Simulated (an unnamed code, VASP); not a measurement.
**PbF2 in VASP and in the unnamed code**

The input INCAR:

```
AGGAC = 1.0
AGGAX = 1.0
ALDAC = 0.0
ALDAX = 1.0
ALGO = Normal
EDIFF = 1E-6
ENCUT = 600
GGA = B5
GGA_COMPAT = False
ISIF = 2
ISMEAR = 0
IVDW = 12
LASPH = True
LCHARG = False
LREAL = False
LWAVE = False
NBANDS = 21
NELM = 120
PREC = Accurate
SIGMA = 0.05
VDW_A1 = 0.4298
VDW_A2 = 4.2359
VDW_S6 = 1.0
VDW_S8 = 2.6996
```

Contents of KPOINTS:

```
k-points
0
Gamma
  8 8 8
```

File POSCAR:

```
PbF2
1.0
    0.0000000000      3.0285822680      3.0285822680
    3.0285822680      0.0000000000      3.0285822680
    3.0285822680      3.0285822680      0.0000000000
Pb F
1 2
Direct
    0.0000000000      0.0000000000      0.0000000000
    0.2500000000      0.2500000000      0.2500000000
    0.7500000000      0.7500000000      0.7500000000
```

Input for the unnamed code:

```yaml
crystal:
  lattice:
    - [0.0, 3.028582268, 3.028582268]
    - [3.028582268, 0.0, 3.028582268]
    - [3.028582268, 3.028582268, 0.0]
  atoms:
    - { symbol: Pb, position: [0.0, 0.0, 0.0] }
    - { symbol: F, position: [0.25, 0.25, 0.25] }
    - { symbol: F, position: [0.75, 0.75, 0.75] }
basis:
  ecutwfc: 420
  ecutrho_ratio: 4
kpoints:
  mp_grid: { grid: [8, 8, 8] }
hamiltonian:
  xc: blyp
  dispersion: d3bj
scf:
  occupations: { method: gaussian, width: 0.05 }
output:
  forces: true
  stress: true
  eigenvalues: true
```

Alike in both runs: task single point; functional BLYP; dispersion D3(BJ); k mesh 8 × 8 × 8; occupations gaussian, width 0.05 eV; no spin polarisation.

|  | VASP | unnamed code |
| --- | --- | --- |
| version | VASP 6.6.1 | unnamed code |
| potentials or method | VASP PAW PBE potentials, release 64 (Pb_d, F) | scalar-relativistic, plane waves, PAW |
| plane-wave cutoff (eV) | 600 | 420 |
| valence electrons in the cell | 28 | 28 |

|  | VASP | unnamed code | unnamed code less VASP |
| --- | --- | --- | --- |
| gap on the k mesh at the Fermi level (eV) | 4.47 | 4.49 | +0.017 |
| least direct gap on the mesh (eV) | 4.61 | 4.63 | +0.023 |
| pressure (GPa) | -2.4 | -2.4 | -0.01 |

VASP's potentials were made for PBE, not for BLYP. The unnamed code's warnings: dispersion switch in reach.

Spin-orbit coupling is off throughout.

Run times:

|  | VASP | unnamed code |
| --- | --- | --- |
| wall time | not given | 0.61 s |
| run on | 1 core | 4 threads |
| processor | Intel Xeon 8481C | Arm Neoverse V1 |
| launch command | `mpirun -np 1 vasp_std > vasp.out` | `dft run input.yaml --threads 4 --pin off --max-ram 8192MiB --backend cpu --events-out ev --progress --plain --runs-dir out` |

Each run was timed once on a shared host, so it is rough. A time includes anything else that the run computed. The unnamed code was a development build. These times show the scale of the cost.
